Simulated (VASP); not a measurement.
The system is CoO.

```
Co O
1.0
    -3.01600    3.01600    4.21450
     1.50800   -1.50800    2.10725
     1.50800    1.50800   -2.10725
Co O
2 2
Direct
  0.00000 0.00000 0.00000
  0.50000 0.00000 0.00000
  0.25000 0.50000 0.00000
  0.75000 0.50000 0.00000
```

Base run:

| Item | Value |
| --- | --- |
| Program | VASP 6.6.1 |
| Functional | PBE |
| Potentials or basis | VASP PAW PBE potentials, release 64 (Co, O) |
| Cutoff | 520 eV |
| k mesh | 5 × 10 × 10 |
| Occupations | fermi-dirac, width 0.05 eV |
| Spin | no spin polarisation |
| Hubbard terms | Co d U = 3.3 eV |

Its results: band gap on the k mesh zero (bands 15 and 16 overlap by 1.13 eV); pressure -18.4 GPa.

Question: After a change of settings the same cell gave: band gap on the k mesh zero (bands 15 and 16 overlap by 1.10 eV); pressure -24.1 GPa. Which change was it?
A. spin from no spin polarisation to collinear spin, ferromagnetic start; further incar settings from ALGO = Normal; EDIFF = 1e-06; NBANDS = 23 to ALGO = Normal; EDIFF = 1e-07; NBANDS = 27
B. hubbard terms from Co d U = 3.3 eV to none; further incar settings from ALGO = Normal; EDIFF = 1e-06; NBANDS = 23 to ALGO = Normal; EDIFF = 1e-07; NBANDS = 23
C. functional from PBE to r2SCAN; hubbard terms from Co d U = 3.3 eV to none

Answer: C.

Caveats: the cell stands under tension; the run has no spin polarisation; U without spin polarisation on a metal has little footing (at least some runs); the PAW data sets were made with another functional, which shifts forces and pressure a little (at least some runs); semilocal functionals often make such compounds metallic where correlation or magnetic order opens a gap, which also shifts bond lengths (at least some runs).

Wall time of the runs with 4 atoms in the input: PBE single point, 3.3 min; PBE+U single point (2 runs), 3.5 to 10 min each; r2SCAN single point, 10 min. They ran on one MPI rank of Intel Xeon 8259CL. Launch command: `mpirun -np 1 vasp_std > vasp.out`. Each time covers all that its run computed. The hosts were shared with other jobs, which can slow a run.
